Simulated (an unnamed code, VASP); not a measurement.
## One calculation of MgSe, two programs

POSCAR

```
MgSe
1.0
    4.2226887301      0.0000000000      0.0000000000
   -2.1113443651      3.6569557125      0.0000000000
    0.0000000000      0.0000000000      6.8125441094
Mg Se
2 2
Direct
    0.6666666667      0.3333333333      0.4981034799
    0.3333333333      0.6666666667      0.9981034799
    0.6666666667      0.3333333333      0.8768965201
    0.3333333333      0.6666666667      0.3768965201
```

INCAR.step1

```
PREC = Accurate
ENCUT = 520
EDIFF = 1E-5
ISMEAR = 0
SIGMA = 0.01
LREAL = F
LASPH = T
NELM = 120
ALGO = Normal
ISIF = 2
LWAVE = T
GGA = PE
NBANDS = 16
GGA_COMPAT = F
```

INCAR.step2

```
PREC = Accurate
ENCUT = 520
EDIFF = 1E-6
ISMEAR = 0
SIGMA = 0.01
LREAL = F
LASPH = T
NELM = 120
ALGO = Normal
ISIF = 2
LWAVE = F
LCHARG = T
GGA = PE
LHFCALC = T
HFSCREEN = 0.2079
PRECFOCK = Normal
LELF = T
LVHAR = T
ISTART = 1
NBANDS = 16
GGA_COMPAT = F
```

The input KPOINTS:

```
regular mesh
0
Gamma
  6 6 4
```

Input for the unnamed code:

```yaml
crystal:
  lattice:
    - [4.2226887301, 0.0, 0.0]
    - [-2.1113443651, 3.6569557125, 0.0]
    - [0.0, 0.0, 6.8125441094]
  atoms:
    - { symbol: Mg, position: [0.6666666667, 0.3333333333, 0.4981034799] }
    - { symbol: Mg, position: [0.3333333333, 0.6666666667, 0.9981034799] }
    - { symbol: Se, position: [0.6666666667, 0.3333333333, 0.8768965201] }
    - { symbol: Se, position: [0.3333333333, 0.6666666667, 0.3768965201] }
kpoints:
  mp_grid: { grid: [6, 6, 4] }
  band_path:
    path:
      - [0.0, 0.0, 0.0]
      - [0.5, 0.0, 0.0]
      - [0.3333333333, 0.3333333333, 0.0]
      - [0.0, 0.0, 0.5]
      - [0.5, 0.0, 0.5]
      - [0.3333333333, 0.3333333333, 0.5]
    npoints: 1
hamiltonian:
  xc: hse06
scf:
  occupations: { method: fixed }
  n_extra_bands: 5
output:
  forces: true
  stress: true
  eigenvalues: true
```

Alike in both runs: task single point; functional HSE06; k mesh 6 × 6 × 4; no spin polarisation.

|  | VASP | unnamed code |
| --- | --- | --- |
| version | VASP 6.6.1 | unnamed code |
| potentials or method | VASP PAW PBE potentials, release 64 (Mg, Se) | plane waves, PAW |
| plane-wave cutoff (eV) | 520 | 420 |
| occupations | gaussian, width 0.01 eV | fixed |
| valence electrons in the cell | 16 | 52 |

```tsv
	VASP	unnamed code	unnamed code less VASP
gap on the k mesh at the Fermi level (eV)	3.62	3.63	+0.016
pressure (GPa)	-0.1	0.1	+0.21
```

VASP's potentials hold 16 valence electrons a cell and the unnamed code's 52, so a difference there can come from the potentials and not from the codes. The unnamed code's warnings: stress exchange threshold loose, stress scf threshold loose.

How long it took:

- unnamed code: 258 s of wall time on 2 threads of an Arm Neoverse N1, started by `dft run input.yaml --threads 2 --pin off --max-ram 2211MiB --backend cpu --events-out ev --progress --plain --runs-dir out`.

Each time is that of a single run on a host shared with other jobs, which can slow it. A run may also have computed things that aren't shown. The unnamed code was a development build. These times show the scale of the cost.
